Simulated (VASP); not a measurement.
# AlRu (P1) in VASP: a series of runs

The runs below take AlRu through single point, with PBE.

Everything below comes from runs of VASP 6.6.1. Logs are shortened: lines on timing, memory, paths and dates and some standing lists are left out, and cuts for length are marked.

## Step 1: The cell of the first run

The typed cell holds 16 atoms: a = 6.101 Å, b = 6.101 Å, c = 6.101 Å, α = 90.00°, β = 90.00°, γ = 90.00°.

## Step 2: Single point, PBE

File INCAR:

```
PREC = Accurate
ENCUT = 520
EDIFF = 1E-6
ISMEAR = -1
SIGMA = 0.1551
LREAL = Auto
LASPH = T
NELM = 80
ALGO = Normal
ISIF = 2
LWAVE = F
LCHARG = T
GGA = PE
LELF = T
LVHAR = T
NBANDS = 82
```

File KPOINTS:

```
Automatic mesh
0
Gamma
  2 2 2
  0.5 0.5 0.5
```

File POSCAR:

```
AlRu
1.0
    6.1005474391      0.0000000000      0.0000000000
    0.0000000000     -6.1005474391      0.0000000000
    0.0000000000      0.0000000000     -6.1005474391
Al Ru
8 8
Direct
   -0.0460701278      0.5022641051      0.4958802518
    0.0249077647      0.5006927707     -0.0039948874
   -0.0524134929     -0.0356576196      0.4989681714
    0.0164777016      0.0199216548      0.0338123754
    0.4974668307      0.5007776811      0.5178717208
    0.4806021147      0.4741577750      0.0137984338
    0.4825798061     -0.0309683683      0.5123332014
    0.5205998366     -0.0167158769      0.0004402884
    0.2702196838      0.2621459821      0.2494567930
    0.2507011076      0.2618637124      0.7306570508
    0.2630996670      0.7375098784      0.2396686551
    0.2355080449      0.7716071462      0.7501802167
    0.7083942946      0.2415055394      0.2451007905
    0.7509916193      0.2564948499      0.7494443811
    0.7581470427      0.7251314811      0.2408101920
    0.7475184884      0.7800719603      0.7607323845
```

Potentials or basis: VASP PAW PBE potentials, release 64 (Al, Ru_pv).

On the command line:

```bash
$ cat potpaw_PBE.64/Al/POTCAR potpaw_PBE.64/Ru_pv/POTCAR > POTCAR
$ mpirun -np 1 vasp_std > vasp.out
```

OUTCAR:

```text
PREC = Accurate
   ENCUT = 520
   EDIFF = 1E-6
   ISMEAR = -1
   LREAL = Auto
   LASPH = T
   NELM = 80
   ISIF = 2
   GGA = PE

 ion  position               nearest neighbor table
   1  0.954  0.502  0.496-  15 2.39  14 2.48  16 2.66  13 2.67  10 2.73   5 2.79   3 2.82  12 2.84
                            11 2.84   9 2.85   2 3.08   2 3.08   3 3.28   5 3.32
   2  0.025  0.501  0.996-  11 2.53  12 2.58  10 2.58   9 2.60  15 2.60  14 2.70   6 2.79  16 2.80
                            13 2.92   4 2.94   1 3.08   1 3.08   4 3.18   6 3.33
   3  0.948  0.964  0.499-  16 2.30  15 2.44  12 2.61  14 2.64  13 2.72   1 2.82   7 2.84  11 2.85
                             4 2.89  10 2.95   9 3.08   7 3.26   1 3.28   4 3.31
   4  0.016  0.020  0.034-   9 2.51  11 2.61  13 2.65  12 2.66  15 2.70  16 2.76  10 2.76  14 2.78
                             3 2.89   2 2.94   8 3.04   8 3.09   2 3.18   3 3.31
   5  0.497  0.501  0.518-  10 2.46  14 2.57   9 2.59  13 2.63  11 2.65  15 2.69  12 2.70  16 2.72
                             1 2.79   7 2.86   6 3.03   6 3.08   7 3.25   1 3.32
   6  0.481  0.474  0.014-   9 2.32  13 2.44  11 2.50  10 2.57  14 2.66  15 2.67   2 2.79  12 2.85
                            16 2.92   8 3.01   5 3.03   5 3.08   8 3.12   2 3.33
   7  0.483  0.969  0.512-  12 2.41  16 2.50  11 2.56  10 2.64  13 2.71   9 2.73  15 2.79  14 2.80
                             3 2.84   5 2.86   8 2.99   8 3.13   5 3.25   3 3.26
   8  0.521  0.983  0.000-  16 2.36  13 2.45  15 2.59  11 2.62  12 2.65  14 2.66   9 2.74  10 2.88
                             7 2.99   6 3.01   4 3.04   4 3.09   6 3.12   7 3.13
   9  0.270  0.262  0.249-   6 2.32   4 2.51   5 2.59   2 2.60  13 2.68   7 2.73   8 2.74   1 2.85
                            11 2.90  10 2.94   3 3.08  10 3.17  11 3.20
  10  0.251  0.262  0.731-   5 2.46   6 2.57   2 2.58   7 2.64   1 2.73   4 2.76   8 2.88   9 2.94
                             3 2.95  12 2.99  14 3.05  14 3.05  12 3.11   9 3.17
  11  0.263  0.738  0.240-   6 2.50   2 2.53   7 2.56   4 2.61   8 2.62   5 2.65   1 2.84   3 2.85
                             9 2.90  12 3.00  15 3.02  15 3.08  12 3.13   9 3.20
  12  0.236  0.772  0.750-   7 2.41   2 2.58   3 2.61   8 2.65   4 2.66   5 2.70   1 2.84   6 2.85
                            16 2.98  10 2.99  11 3.00  10 3.11  16 3.12  11 3.13
  13  0.708  0.242  0.245-   6 2.44   8 2.45   5 2.63   4 2.65   1 2.67   9 2.68   7 2.71   3 2.72
                             2 2.92  15 2.97  14 3.04  14 3.09  15 3.16
  14  0.751  0.256  0.749-   1 2.48   5 2.57   3 2.64   6 2.66   8 2.66   2 2.70   4 2.78   7 2.80
                            16 2.91  13 3.04  10 3.05  10 3.05  13 3.09  16 3.19
  15  0.758  0.725  0.241-   1 2.39   3 2.44   8 2.59   2 2.60   6 2.67   5 2.69   4 2.70   7 2.79
                            16 2.95  13 2.97  11 3.02  11 3.08  13 3.16  16 3.19
  16  0.748  0.780  0.761-   3 2.30   8 2.36   7 2.50   1 2.66   5 2.72   4 2.76   2 2.80  14 2.91
                             6 2.92  15 2.95  12 2.98  12 3.12  15 3.19  14 3.19

  LATTYP: Found a simple cubic cell.
 ALAT       =     6.1005474391

  Lattice vectors:

 A1 = (   6.1005474391,   0.0000000000,   0.0000000000)
 A2 = (   0.0000000000,  -6.1005474391,   0.0000000000)
 A3 = (   0.0000000000,   0.0000000000,  -6.1005474391)

Analysis of symmetry for initial positions (statically):
=====================================================================
 Subroutine PRICEL returns:
 Original cell was already a primitive cell.

 Routine SETGRP: Setting up the symmetry group for a
 simple cubic supercell.

 Subroutine GETGRP returns: Found  1 space group operations
 (whereof  1 operations were pure point group operations)
 out of a pool of 48 trial point group operations.

The static configuration has the point symmetry C_1 .

Analysis of symmetry for dynamics (positions and initial velocities):
=====================================================================
 Subroutine PRICEL returns:
 Original cell was already a primitive cell.

 Routine SETGRP: Setting up the symmetry group for a
 simple cubic supercell.

 Subroutine GETGRP returns: Found  1 space group operations
 (whereof  1 operations were pure point group operations)
 out of a pool of 48 trial point group operations.

The dynamic configuration has the point symmetry C_1 .

 Subroutine INISYM returns: Found  1 space group operations
 (whereof  1 operations are pure point group operations),
 and found     1 'primitive' translations

----------------------------------------------------------------------------------------

                                     Primitive cell

  volume of cell :     227.0421

  direct lattice vectors                    reciprocal lattice vectors
     6.100547439  0.000000000  0.000000000     0.163919715  0.000000000  0.000000000
     0.000000000 -6.100547439  0.000000000     0.000000000 -0.163919715  0.000000000
     0.000000000  0.000000000 -6.100547439     0.000000000  0.000000000 -0.163919715

  length of vectors
     6.100547439  6.100547439  6.100547439     0.163919715  0.163919715  0.163919715

  position of ions in fractional coordinates (direct lattice)
     0.953929872  0.502264105  0.495880252
     0.024907765  0.500692771  0.996005113
     0.947586507  0.964342380  0.498968171
     0.016477702  0.019921655  0.033812375
     0.497466831  0.500777681  0.517871721
     0.480602115  0.474157775  0.013798434
[... 8 lines left out ...]
     0.758147043  0.725131481  0.240810192
     0.747518488  0.780071960  0.760732385

  ion indices of the primitive-cell ions
   primitive index   ion index
                 1           1
                 2           2
                 3           3
                 4           4
                 5           5
                 6           6
[... 8 lines left out ...]
                15          15
                16          16

----------------------------------------------------------------------------------------

 KPOINTS: Automatic mesh

Automatic generation of k-mesh.
 Grid dimensions read from file:
 generate k-points for:    2    2    2

 Generating k-lattice:

  Cartesian coordinates                     Fractional coordinates (reciprocal lattice)
     0.081959858  0.000000000  0.000000000     0.500000000  0.000000000  0.000000000
     0.000000000 -0.081959858  0.000000000     0.000000000  0.500000000  0.000000000
     0.000000000  0.000000000 -0.081959858     0.000000000  0.000000000  0.500000000

  Length of vectors
     0.081959858  0.081959858  0.081959858

  Shift w.r.t. Gamma in fractional coordinates (k-lattice)
     0.500000000  0.500000000  0.500000000

 Subroutine IBZKPT returns following result:
 ===========================================

 Found      4 irreducible k-points:

 Following reciprocal coordinates:
            Coordinates               Weight
  0.250000  0.250000  0.250000      2.000000
 -0.250000  0.250000  0.250000      2.000000
 -0.250000 -0.250000  0.250000      2.000000
  0.250000 -0.250000  0.250000      2.000000
   k-points           NKPTS =      4   k-points in BZ     NKDIM =      4   number of bands    NBANDS=     82
   number of dos      NEDOS =    301   number of ions     NIONS =     16
   total plane-waves  NPLWV = 110592
   dimension x,y,z NGX =    48 NGY =   48 NGZ =   48
   dimension x,y,z NGXF=    96 NGYF=   96 NGZF=   96
   ions per type =               8   8
   NGX,Y,Z   is equivalent  to a cutoff of  13.08, 13.08, 13.08 a.u.
   NGXF,Y,Z  is equivalent  to a cutoff of  26.16, 26.16, 26.16 a.u.
 SYSTEM =  unknown system
   PREC   = accura    normal or accurate (medium, high low for compatibility)
   ISTART =      0    job   : 0-new  1-cont  2-samecut
   ICHARG =      2    charge: 1-file 2-atom 10-const
   ISPIN  =      1    spin polarized calculation?
   LNONCOLLINEAR =      F non collinear calculations
   LSORBIT =      F    spin-orbit coupling
   LASPH  =      T    aspherical Exc in radial PAW
   ENCUT  =  520.0 eV  38.22 Ry    6.18 a.u.  11.34 11.34 11.34*2*pi/ulx,y,z
   NELM   =     80;   NELMIN=  2; NELMDL= -5     # of ELM steps
   EDIFF  = 0.1E-05   stopping-criterion for ELM
   LREAL  =      T    real-space projection
   EDIFFG = 0.1E-04   stopping-criterion for IOM
   NSW    =      0    number of steps for IOM
   IBRION =     -1    ionic relax: 0-MD 1-quasi-New 2-CG
   NFREE  =      0    steps in history (QN), initial steepest desc. (CG)
   ISIF   =      2    stress and relaxation
   ISYM   =      2    0-nonsym 1-usesym 2-fastsym
   POTIM  = 0.5000    time-step for ionic-motion
   TEBEG  =    0.0;   TEEND  =   0.0 temperature during run
   PSTRESS=    0.0 pullay stress
   NELECT =     136.0000    total number of electrons
   NUPDOWN=      -1.0000    fix difference up-down
   EMIN   =  10.00;   EMAX   =-10.00  energy-range for DOS
   EFERMI =   0.00;   METHOD = LEGACY
   ISMEAR =    -1;   SIGMA  =   0.16  broadening in eV -4-tet -1-fermi 0-gaus
   EFERMI_NEDOS =   21; number of points for ismear=-14 and -15
   IALGO  =     38    algorithm
   IMIX   =      4    mixing-type and parameters
     AMIX     =   0.40;   BMIX     =  1.00
     AMIX_MAG =   1.60;   BMIX_MAG =  1.00
  volume/ion in A,a.u.               =      14.19        95.76
  Fermi-wavevector in a.u.,A,eV,Ry     =   1.380021  2.607861 25.911719  1.904458
  Thomas-Fermi vector in A             =   2.504937
   LORBIT       =      0    0 simple, 1 ext, 2 COOP (PROOUT), +10 PAW based schemes
   GGA     = PE    functional components
   LHFCALC =     F    Hartree Fock is set to
   AEXX    =    0.0000 exact exchange contribution
   IVDW    =     0    specifies the selected vdW correction
   LEPSILON=     F    determine dielectric tensor
   LRPA    =     F    only Hartree local field effects (RPA)
 non-spin polarized calculation
  energy-cutoff  :      520.00
  volume of cell :      227.04
 maximum number of plane-waves:      6106
 NGX is ok and might be reduce to    48

 number of electron     136.0000022 magnetization

 Free energy of the ion-electron system (eV)
  ---------------------------------------------------
  ext. energy  EPLUGINS =         0.00000000
  ---------------------------------------------------
  free energy    TOTEN  =      -110.72418194 eV

  energy without entropy =     -109.33554526  energy(sigma->0) =     -110.02986360

 E-fermi :   9.9280     XC(G=0): -12.2449

 val. band max:        9.8966598859   @ k =   0.2500   0.2500   0.2500
 cond. band min:      10.0729780691   @ k =   0.2500   0.2500   0.2500
 fundamental gap:      0.1763181832
 Fermi energy:         9.9280132097

 k-point     1 :       0.2500    0.2500    0.2500
  band No.  band energies     occupation
      1     -32.2374      2.00000
      2     -32.0523      2.00000
      3     -32.0418      2.00000
      4     -32.0178      2.00000
      5     -31.9932      2.00000
      6     -31.9430      2.00000
[... 72 lines left out ...]
     79      13.7546      0.00000
     80      14.5218      0.00000

 k-point     2 :      -0.2500    0.2500    0.2500
  band No.  band energies     occupation
      1     -32.2374      2.00000
      2     -32.0522      2.00000
      3     -32.0416      2.00000
      4     -32.0180      2.00000
      5     -31.9937      2.00000
      6     -31.9427      2.00000
[... 72 lines left out ...]
     79      13.7266      0.00000
     80      14.4803      0.00000

 k-point     3 :      -0.2500   -0.2500    0.2500
  band No.  band energies     occupation
      1     -32.2374      2.00000
      2     -32.0521      2.00000
      3     -32.0418      2.00000
      4     -32.0177      2.00000
      5     -31.9940      2.00000
      6     -31.9432      2.00000
[... 72 lines left out ...]
     79      13.7815      0.00000
     80      14.4423      0.00000

 k-point     4 :       0.2500   -0.2500    0.2500
  band No.  band energies     occupation
      1     -32.2374      2.00000
      2     -32.0520      2.00000
      3     -32.0417      2.00000
      4     -32.0179      2.00000
      5     -31.9934      2.00000
      6     -31.9430      2.00000
[... 72 lines left out ...]
     79      13.6996      0.00000
     80      14.4549      0.00000
 [bands above 80 left out]

------------------------ aborting loop because EDIFF is reached ----------------------------------------

  FORCE on cell =-STRESS in cart. coord.  units (eV):
  Direction    XX          YY          ZZ          XY          YZ          ZX
  --------------------------------------------------------------------------------------
  -------------------------------------------------------------------------------------
  Total        0.0385152     -1.3207187     -0.8950401     -1.4932111     -2.3146956      1.7363337
  in kB        0.2717917     -9.3199690     -6.3160657    -10.5372035    -16.3342066     12.2528566
  external PRESSURE =      -5.1214144 kB  Pullay stress =       0.0000000 kB

 VOLUME and BASIS-vectors are now :
 -----------------------------------------------------------------------------
  energy-cutoff  :      520.00
  volume of cell :      227.04
      direct lattice vectors                 reciprocal lattice vectors
     6.100547439  0.000000000  0.000000000     0.163919715  0.000000000  0.000000000
     0.000000000 -6.100547439  0.000000000     0.000000000 -0.163919715  0.000000000
     0.000000000  0.000000000 -6.100547439     0.000000000  0.000000000 -0.163919715

 POSITION                                       TOTAL-FORCE (eV/Angst)
 -----------------------------------------------------------------------------------
      5.81949     -3.06409     -3.02514         1.770975      0.410545     -0.480835
      0.15195     -3.05450     -6.07618        -1.065615      0.173947      0.269735
      5.78080     -5.88302     -3.04398         2.113594     -1.934609      0.912474
      0.10052     -0.12153     -0.20627        -0.462060      0.360140      0.840618
      3.03482     -3.05502     -3.15930         0.181513     -0.859838      0.018841
      2.93194     -2.89262     -0.08418         1.133825     -1.789233      2.220499
[... 8 lines left out ...]
      4.62511     -4.42370     -1.46907        -1.037239     -0.477542      0.862667
      4.56027     -4.75887     -4.64088         0.207131      2.405506     -0.896691
 -----------------------------------------------------------------------------------
    total drift:                               -0.006232     -0.002209      0.009703

  FREE ENERGIE OF THE ION-ELECTRON SYSTEM (eV)
  ---------------------------------------------------
  free  energy   TOTEN  =      -110.7241819435 eV

  energy  without entropy=     -109.3355452589  energy(sigma->0) =     -110.02986360
```

Run time: 79 s. Hardware: 1 thread of Intel Xeon 6975P-C (Granite Rapids), shared host; peak memory 0.33 GiB.

What came out:

```yaml
Free_energy: -110.7242 eV
Pressure: -0.5 GPa
Largest_force: 3.069 eV/Å
```

Forces in eV/Å, atoms in the order of the input:
```
Al   1.771  0.411 -0.481
Al  -1.066  0.174  0.270
Al   2.114 -1.935  0.912
Al  -0.462  0.360  0.841
Al   0.182 -0.860  0.019
Al   1.134 -1.789  2.220
Al   0.479 -1.016  0.744
Al  -1.529 -0.478 -0.030
Ru  -0.896  1.259 -1.783
Ru  -1.052  0.888  0.150
Ru  -0.870 -0.383 -0.773
Ru  -0.305  0.671 -0.481
Ru   1.298  0.184 -1.011
Ru   0.034  0.588 -0.564
Ru  -1.037 -0.478  0.863
Ru   0.207  2.406 -0.897
```

Levels at points of the mesh, in eV from the Fermi level:
| k point | band 65 | band 66 | band 67 | band 68 | band 69 | band 70 | band 71 | band 72 | band 73 | band 74 |
| --- | --- | --- | --- | --- | --- | --- | --- | --- | --- | --- |
| (0.25, 0.25, 0.25) | -0.34 | -0.28 | -0.20 | -0.14 | -0.03 | 0.14 | 0.20 | 0.92 | 2.09 | 2.28 |

Caveat: the k points lie up to 0.51 Å⁻¹ apart; the atoms stand as in a frame of molecular dynamics; forces of over 1 eV/Å act on the atoms, so gaps and moduli don't describe the material at rest.

## Step 3: Single point, PBE

File INCAR:

```
PREC = Accurate ; ENCUT = 520
EDIFF = 1E-6 ; ISMEAR = -1
SIGMA = 0.1551 ; LREAL = Auto
LASPH = True ; NELM = 80
ALGO = Normal ; ISIF = 2
LWAVE = False ; LCHARG = True
GGA = PE ; LELF = True
LVHAR = True ; NBANDS = 82
```

KPOINTS is that of step 2.

File POSCAR:

```
AlRu
1.0
    6.1005474391      0.0000000000      0.0000000000
    0.0000000000     -6.1005474391      0.0000000000
    0.0000000000      0.0000000000     -6.1005474391
Al Ru
8 8
Direct
   -0.0037765463      0.4921051807      0.5224006586
    0.0259935689      0.4828601088     -0.0159782382
    0.0079560073     -0.0156426945      0.4863978241
    0.0335581359      0.0193043331      0.0156641680
    0.5070466267      0.5354698136      0.5160191002
    0.4949268947      0.5193388022     -0.0391105884
    0.4868105739     -0.0192469612      0.5143708874
    0.4915875223      0.0118256600     -0.0200719692
    0.2553557718      0.2741712964      0.2723031034
    0.2513233468      0.2479369294      0.7237214437
    0.2658417160      0.7336221945      0.2188238045
    0.2218074711      0.7858507860      0.7294384716
    0.7185446952      0.2577011351      0.2396670159
    0.7434767200      0.2547158293      0.7588969754
    0.7592995623      0.7064769257      0.2082088555
    0.7527498222      0.7834906699      0.7677489679
```

Potentials or basis: VASP PAW PBE potentials, release 64 (Al, Ru_pv).

On the command line:

```bash
$ cat potpaw_PBE.64/Al/POTCAR potpaw_PBE.64/Ru_pv/POTCAR > POTCAR
$ mpirun -np 1 vasp_std > vasp.out
```

It took 82 s on 1 thread of Intel Xeon 6975P-C (Granite Rapids), shared host; peak memory 0.33 GiB.

The run converged. Its results:

```yaml
Free_energy: -111.3018 eV
Pressure: -1.7 GPa
Largest_force: 3.345 eV/Å
```

Forces on the atoms (eV/Å):
```
Al  -0.644 -0.697  0.826
Al  -0.427 -0.140  0.141
Al  -1.551 -1.177  1.437
Al  -1.103 -0.164 -0.028
Al   0.130  0.628  0.264
Al  -0.542  0.845 -0.007
Al   1.223 -0.892  1.501
Al  -0.301 -0.022 -0.929
Ru   0.908  0.587  0.351
Ru   0.002 -0.724 -0.303
Ru  -0.661 -0.795 -1.277
Ru   1.293  2.638 -1.599
Ru   0.363 -0.317 -0.456
Ru   0.385  0.421  0.620
Ru   0.145 -1.043 -1.039
Ru   0.780  0.853  0.499
```

Stress tensor (GPa, compression positive):
```
-1.75  0.95  0.50
 0.95 -1.92 -0.39
 0.50 -0.39 -1.50
```

Levels at points of the mesh, in eV from the Fermi level:
```csv
k point,band 65,band 66,band 67,band 68,band 69,band 70,band 71,band 72,band 73,band 74
"(0.25, 0.25, 0.25)",-0.34,-0.29,-0.26,-0.09,-0.05,0.11,0.24,0.95,1.86,2.01
```

Caveat: the k points lie up to 0.51 Å⁻¹ apart; the atoms stand as in a frame of molecular dynamics; forces of over 1 eV/Å act on the atoms, so gaps and moduli don't describe the material at rest.

(Continued in part 2 of 2.)
